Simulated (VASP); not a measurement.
# CaF2 (Fm-3m) in VASP: G0W0 quasiparticle levels with PBE

Aim: the G0W0 quasiparticle levels of CaF2 with PBE.

All numbers are computed with VASP 6.6.1; they aren't measurements. Logs are shortened: lines on timing, memory, paths and dates and some standing lists are left out, and cuts for length are marked.

## (1) The cell of the first run

The structure is cubic, space group Fm-3m (No. 225). Conventional cell: a = 5.421 Å, b = 5.421 Å, c = 5.421 Å, α = 90.00°, β = 90.00°, γ = 90.00°. Within 3.1 Å of Ca (site symmetry m-3m) lie 8 F at 2.35 Å. Within 3.1 Å of F (site symmetry -43m) lie 4 Ca at 2.35 Å and 6 F at 2.71 Å.

## (2) G0W0 quasiparticle levels, PBE

POSCAR reads:

```
CaF2
1.0
    0.0000000000      2.7103819560      2.7103819560
    2.7103819560      0.0000000000      2.7103819560
    2.7103819560      2.7103819560      0.0000000000
Ca F
1 2
Direct
    0.0000000000      0.0000000000      0.0000000000
    0.2500000000      0.2500000000      0.2500000000
    0.7500000000      0.7500000000      0.7500000000
```

INCAR.step1 reads:

```
SYSTEM = CaF2
ALGO     = Normal         ! electronic algorithm
EDIFF    = 1E-8           ! SCF threshold, eV
ENCUT    = 500            ! plane-wave cutoff, eV
GGA      = PE             ! functional
ISMEAR   = 0              ! smearing method
LASPH    = .True.         ! aspherical terms in the spheres
LCHARG   = .False.        ! write CHGCAR
LREAL    = .False.        ! projectors in reciprocal space
LWAVE    = .True.         ! write WAVECAR
NELM     = 80             ! most SCF steps
PREC     = Accurate       ! precision mode
SIGMA    = 0.01           ! smearing width, eV
```

INCAR.step2 reads:

```
SYSTEM = CaF2
ALGO     = Exact          ! electronic algorithm
EDIFF    = 1E-8           ! SCF threshold, eV
ENCUT    = 500            ! plane-wave cutoff, eV
GGA      = PE             ! functional
ISMEAR   = 0              ! smearing method
ISTART   = 1            
LASPH    = .True.         ! aspherical terms in the spheres
LCHARG   = .False.        ! write CHGCAR
LOPTICS  = .True.         ! frequency-dependent dielectric function
LREAL    = .False.        ! projectors in reciprocal space
LWAVE    = .True.         ! write WAVECAR
NBANDS   = 161            ! bands
NELM     = 1              ! most SCF steps
PREC     = Accurate       ! precision mode
SIGMA    = 0.01           ! smearing width, eV
```

INCAR.step3 reads:

```
SYSTEM = CaF2
ALGO     = EVGW0          ! electronic algorithm
EDIFF    = 1E-8           ! SCF threshold, eV
ENCUT    = 500            ! plane-wave cutoff, eV
ENCUTGW  = 140.0          ! cutoff of the response function
GGA      = PE             ! functional
ISMEAR   = 0              ! smearing method
ISTART   = 1            
LASPH    = .True.         ! aspherical terms in the spheres
LCHARG   = .False.        ! write CHGCAR
LREAL    = .False.        ! projectors in reciprocal space
LWAVE    = .False.        ! write WAVECAR
NBANDS   = 161            ! bands
NBANDSGW = 20           
NELMGW   = 1            
NOMEGA   = 96             ! frequency points
OMEGAMAX = 20           
PREC     = Accurate       ! precision mode
PRECFOCK = Fast         
SIGMA    = 0.01           ! smearing width, eV
```

KPOINTS reads:

```
k-points
0
Gamma
  6 6 6
  0 0 0
```

Potentials or basis: VASP PAW PBE potentials, release 64 (Ca_sv_GW, F_GW).

The run is started by

```bash
$ cat potpaw_PBE.64/Ca_sv_GW/POTCAR potpaw_PBE.64/F_GW/POTCAR > POTCAR
$ cp INCAR.step1 INCAR
$ mpirun -np 1 vasp_std > vasp.out
$ cp INCAR.step2 INCAR
$ mpirun -np 1 vasp_std > vasp.out
$ cp INCAR.step3 INCAR
$ mpirun -np 1 vasp_std > vasp.out
```

OUTCAR:

```text
SYSTEM = CaF2
   EDIFF = 1E-8
   ENCUT = 500
   ENCUTGW = 140.0
   GGA = PE
   ISMEAR = 0
   ISTART = 1
   LASPH = .True.
   LREAL = .False.
   NELMGW = 1
   PREC = Accurate
   PRECFOCK = Fast

 ion  position               nearest neighbor table
   1  0.000  0.000  0.000-   2 2.35   3 2.35   3 2.35   3 2.35   3 2.35   2 2.35   2 2.35   2 2.35

   2  0.250  0.250  0.250-   1 2.35   1 2.35   1 2.35   1 2.35
   3  0.750  0.750  0.750-   1 2.35   1 2.35   1 2.35   1 2.35

  LATTYP: Found a face centered cubic cell.
 ALAT       =     5.4207639120

  Lattice vectors:

 A1 = (   0.0000000000,   2.7103819560,   2.7103819560)
 A2 = (   2.7103819560,   0.0000000000,   2.7103819560)
 A3 = (   2.7103819560,   2.7103819560,   0.0000000000)

Analysis of symmetry for initial positions (statically):
=====================================================================
 Subroutine PRICEL returns:
 Original cell was already a primitive cell.

 Routine SETGRP: Setting up the symmetry group for a
 face centered cubic supercell.

 Subroutine GETGRP returns: Found 48 space group operations
 (whereof 48 operations were pure point group operations)
 out of a pool of 48 trial point group operations.

The static configuration has the point symmetry O_h .

Analysis of symmetry for dynamics (positions and initial velocities):
=====================================================================
 Subroutine PRICEL returns:
 Original cell was already a primitive cell.

 Routine SETGRP: Setting up the symmetry group for a
 face centered cubic supercell.

 Subroutine GETGRP returns: Found 48 space group operations
 (whereof 48 operations were pure point group operations)
 out of a pool of 48 trial point group operations.

The dynamic configuration has the point symmetry O_h .

 Subroutine INISYM returns: Found 48 space group operations
 (whereof 48 operations are pure point group operations),
 and found     1 'primitive' translations

----------------------------------------------------------------------------------------

                                     Primitive cell

  volume of cell :      39.8219

  direct lattice vectors                    reciprocal lattice vectors
     0.000000000  2.710381956  2.710381956    -0.184475844  0.184475844  0.184475844
     2.710381956  0.000000000  2.710381956     0.184475844 -0.184475844  0.184475844
     2.710381956  2.710381956  0.000000000     0.184475844  0.184475844 -0.184475844

  length of vectors
     3.833058921  3.833058921  3.833058921     0.319521535  0.319521535  0.319521535

  position of ions in fractional coordinates (direct lattice)
     0.000000000  0.000000000  0.000000000
     0.250000000  0.250000000  0.250000000
     0.750000000  0.750000000  0.750000000

  ion indices of the primitive-cell ions
   primitive index   ion index
                 1           1
                 2           2
                 3           3

----------------------------------------------------------------------------------------

 KPOINTS: k-points

Automatic generation of k-mesh.
 Grid dimensions read from file:
 generate k-points for:    6    6    6

 Generating k-lattice:

  Cartesian coordinates                     Fractional coordinates (reciprocal lattice)
    -0.030745974  0.030745974  0.030745974     0.166666667  0.000000000  0.000000000
     0.030745974 -0.030745974  0.030745974     0.000000000  0.166666667  0.000000000
     0.030745974  0.030745974 -0.030745974     0.000000000  0.000000000  0.166666667

  Length of vectors
     0.053253589  0.053253589  0.053253589

  Shift w.r.t. Gamma in fractional coordinates (k-lattice)
     0.000000000  0.000000000  0.000000000

 Subroutine IBZKPT returns following result:
 ===========================================

 Found     16 irreducible k-points:

 Following reciprocal coordinates:
            Coordinates               Weight
  0.000000  0.000000  0.000000      1.000000
  0.166667  0.000000  0.000000      8.000000
  0.333333  0.000000  0.000000      8.000000
  0.500000  0.000000  0.000000      4.000000
  0.166667  0.166667  0.000000      6.000000
  0.333333  0.166667  0.000000     24.000000
[... 8 lines left out ...]
 -0.333333  0.333333  0.166667     24.000000
 -0.333333  0.500000  0.166667     12.000000
   k-points           NKPTS =     16   k-points in BZ     NKDIM =    216   number of bands    NBANDS=    161
   number of dos      NEDOS =    301   number of ions     NIONS =      3
   total plane-waves  NPLWV =  21952
   dimension x,y,z NGX =    28 NGY =   28 NGZ =   28
   dimension x,y,z NGXF=    56 NGYF=   56 NGZF=   56
   ions per type =               1   2
   NGX,Y,Z   is equivalent  to a cutoff of  12.14, 12.14, 12.14 a.u.
   NGXF,Y,Z  is equivalent  to a cutoff of  24.29, 24.29, 24.29 a.u.
 SYSTEM =  CaF2
   PREC   = accura    normal or accurate (medium, high low for compatibility)
   ISTART =      1    job   : 0-new  1-cont  2-samecut
   ICHARG =      0    charge: 1-file 2-atom 10-const
   ISPIN  =      1    spin polarized calculation?
   LNONCOLLINEAR =      F non collinear calculations
   LSORBIT =      F    spin-orbit coupling
   LASPH  =      T    aspherical Exc in radial PAW
   ENCUT  =  500.0 eV  36.75 Ry    6.06 a.u.   6.99  6.99  6.99*2*pi/ulx,y,z
   NELM   =     60;   NELMIN=  2; NELMDL=  0     # of ELM steps
   EDIFF  = 0.1E-07   stopping-criterion for ELM
   LREAL  =      F    real-space projection
   EDIFFG = 0.1E-06   stopping-criterion for IOM
   NSW    =      0    number of steps for IOM
   IBRION =     -1    ionic relax: 0-MD 1-quasi-New 2-CG
   NFREE  =      0    steps in history (QN), initial steepest desc. (CG)
   ISIF   =      0    stress and relaxation
   ISYM   =      3    0-nonsym 1-usesym 2-fastsym
   POTIM  = 0.5000    time-step for ionic-motion
   TEBEG  =    0.0;   TEEND  =   0.0 temperature during run
   PSTRESS=    0.0 pullay stress
   NELECT =      24.0000    total number of electrons
   NUPDOWN=      -1.0000    fix difference up-down
   EMIN   =  10.00;   EMAX   =-10.00  energy-range for DOS
   EFERMI =   0.00;   METHOD = LEGACY
   ISMEAR =     0;   SIGMA  =   0.01  broadening in eV -4-tet -1-fermi 0-gaus
   EFERMI_NEDOS =   21; number of points for ismear=-14 and -15
   IALGO  =     38    algorithm
   IMIX   =      4    mixing-type and parameters
     AMIX     =   0.40;   BMIX     =  1.00
     AMIX_MAG =   1.60;   BMIX_MAG =  1.00
  volume/ion in A,a.u.               =      13.27        89.58
  Fermi-wavevector in a.u.,A,eV,Ry     =   1.382838  2.613186 26.017631  1.912242
  Thomas-Fermi vector in A             =   2.507492
   LORBIT       =      0    0 simple, 1 ext, 2 COOP (PROOUT), +10 PAW based schemes
   GGA     = PE    functional components
   LHFCALC =     T    Hartree Fock is set to
   PRECFOCK=fast      Normal, Fast or Accurate (Low or Medium for compatibility)
   ENCUT4O =  -1.0   cutoff for four orbital integrals eV
   NKREDX  =     1    reduce k-point grid by
   NKREDY  =     1    reduce k-point grid by
   NKREDZ  =     1    reduce k-point grid by
   AEXX    =    1.0000 exact exchange contribution
   HFSCREEN=    0.0000 screening length (either q_TF or 0.3 A-1)
   HFSCREENC=   0.0000 screening length for correlation (either q_TF or 0.3 A-1)
   ENCUTFOCK=  -1.0 apply spherical cutoff to Coloumb kernel
   IVDW    =     0    specifies the selected vdW correction
   LEPSILON=     F    determine dielectric tensor
   LRPA    =     F    only Hartree local field effects (RPA)
   LRPAFORCE           =     F    calculate RPA forces
   ENCUTGW             = 140.0    cutoff for response function in eV
   ENCUTGWSOFT         = 112.0    soft cutoff for Coulomb kernel in GW response function in eV
   ENCUTLF             =  -1.0    cutoff for local field effects
   NELMGW              =     1    number of iterations in solving QP/BSE equation
   NELMHF              =     1    number of iterations in the inner HF iteration
   NKREDLFX            =     1    NKREDLFY  =   1   NKREDLFZ  =   1
 non-spin polarized calculation
 Gauss-broadening in eV      SIGMA  =   0.01
  energy-cutoff  :      500.00
  volume of cell :       39.82
 maximum number of plane-waves:      1020
  NGX = 16; NGY = 16; NGZ = 16
   NGX = 13   NGY = 13   NGZ = 13
 maximum number of plane-waves:       169

 QP shifts <psi_nk| G(iteration)W_0 |psi_nk>: iteration 1
 for sc-GW calculations column KS-energies equals QP-energies in previous step
 and V_xc(KS)=  KS-energies - (<T + V_ion + V_H > + <T+V_H+V_ion>^1  + <V_x>^1)

 k-point   1 :       0.0000    0.0000    0.0000
  band No.  KS-energies  QP-energies   sigma(KS)   V_xc(KS)     V^pw_x(r,r')   Z            occupation Imag(sigma)

      1     -34.7583     -37.1136     -24.1325     -20.6878     -34.4663       0.6838       2.0000       0.6091
      2     -18.8183     -22.5069     -27.6893     -22.5993     -36.7324       0.7247       2.0000       0.5718
      3     -18.0126     -21.7345     -28.6445     -23.5413     -37.6081       0.7293       2.0000       0.5352
      4     -15.6970     -19.0103     -24.1089     -19.9947     -27.9807       0.8053       2.0000       0.1087
      5     -15.6970     -19.0103     -24.1089     -19.9947     -27.9807       0.8053       2.0000       0.1087
      6     -15.6970     -19.0103     -24.1089     -19.9947     -27.9807       0.8053       2.0000       0.1087
[... 12 lines left out ...]
     19      18.2841      19.3534      -6.8439      -8.1008      -2.9693       0.8508       0.0000      -0.0755
     20      18.2841      19.3534      -6.8439      -8.1008      -2.9693       0.8508       0.0000      -0.0755

 k-point   2 :       0.1667    0.0000    0.0000
  band No.  KS-energies  QP-energies   sigma(KS)   V_xc(KS)     V^pw_x(r,r')   Z            occupation Imag(sigma)

      1     -34.7490     -37.1025     -24.1363     -20.6979     -34.4716       0.6845       2.0000       0.6038
      2     -18.8853     -22.5536     -27.4710     -22.4096     -36.3740       0.7248       2.0000       0.5547
      3     -18.0929     -21.8062     -28.5323     -23.4331     -37.4882       0.7282       2.0000       0.5375
      4     -15.7087     -19.0236     -24.0985     -19.9805     -27.9759       0.8050       2.0000       0.1128
      5     -15.7087     -19.0236     -24.0985     -19.9805     -27.9759       0.8050       2.0000       0.1128
      6     -15.5748     -18.9068     -24.4166     -20.2667     -28.4447       0.8029       2.0000       0.1349
[... 12 lines left out ...]
     19      17.1755      18.3054      -7.3777      -8.7090      -3.5649       0.8488       0.0000      -0.0620
     20      18.8800      20.0462      -7.1990      -8.5767      -3.2226       0.8465       0.0000      -0.0929
[... 294 lines left out ...]
      3     -18.7303     -22.4041     -27.4506     -22.4216     -36.1372       0.7305       2.0000       0.5268
      4     -15.7902     -19.1205     -24.0167     -19.8728     -27.9323       0.8036       2.0000       0.1415
      5     -15.4406     -18.7938     -24.7843     -20.5960     -29.0023       0.8006       2.0000       0.1645
      6     -15.3129     -18.6781     -25.0493     -20.8405     -29.3793       0.7996       2.0000       0.1824
[... 12 lines left out ...]
     19      16.0516      18.0370     -10.8705     -13.2233      -6.9496       0.8438       0.0000      -0.0555
     20      18.3454      20.2435      -9.6787     -12.0313      -5.4699       0.8068       0.0000      -0.0902

 k-point  16 :      -0.3333    0.5000    0.1667
  band No.  KS-energies  QP-energies   sigma(KS)   V_xc(KS)     V^pw_x(r,r')   Z            occupation Imag(sigma)

      1     -34.7083     -37.0614     -24.1550     -20.7414     -34.4942       0.6893       2.0000       0.5794
      2     -18.9986     -22.6290     -26.9942     -22.0041     -35.5304       0.7275       2.0000       0.5096
      3     -18.5935     -22.2880     -27.6772     -22.6320     -36.4267       0.7323       2.0000       0.5331
      4     -15.8138     -19.1452     -23.9893     -19.8383     -27.9134       0.8026       2.0000       0.1493
      5     -15.5610     -18.9164     -24.5795     -20.3947     -28.7454       0.8018       2.0000       0.1637
      6     -15.1643     -18.5551     -25.2555     -21.0484     -29.6151       0.8060       2.0000       0.1856
[... 12 lines left out ...]
     19      15.9868      17.8087      -9.7779     -11.9255      -5.8560       0.8483       0.0000      -0.0490
     20      17.2900      19.1336     -10.9694     -13.2177      -6.9424       0.8200       0.0000      -0.0727
```

It took 9.3 min on 1 thread of Intel Xeon 6975P-C (Granite Rapids), shared host; peak memory 0.96 GiB.

Results:

| Quantity | Value |
| --- | --- |
| Quasiparticle gap | 10.50 eV |
| Least direct quasiparticle gap | 10.81 eV |
| Band gap of the starting levels on the mesh | 7.43 eV |
| Least direct gap of the starting levels on the mesh | 7.69 eV |

Caveat: bands, screening cutoff and mesh are small and nothing is extrapolated, so the quasiparticle values aren't converged.
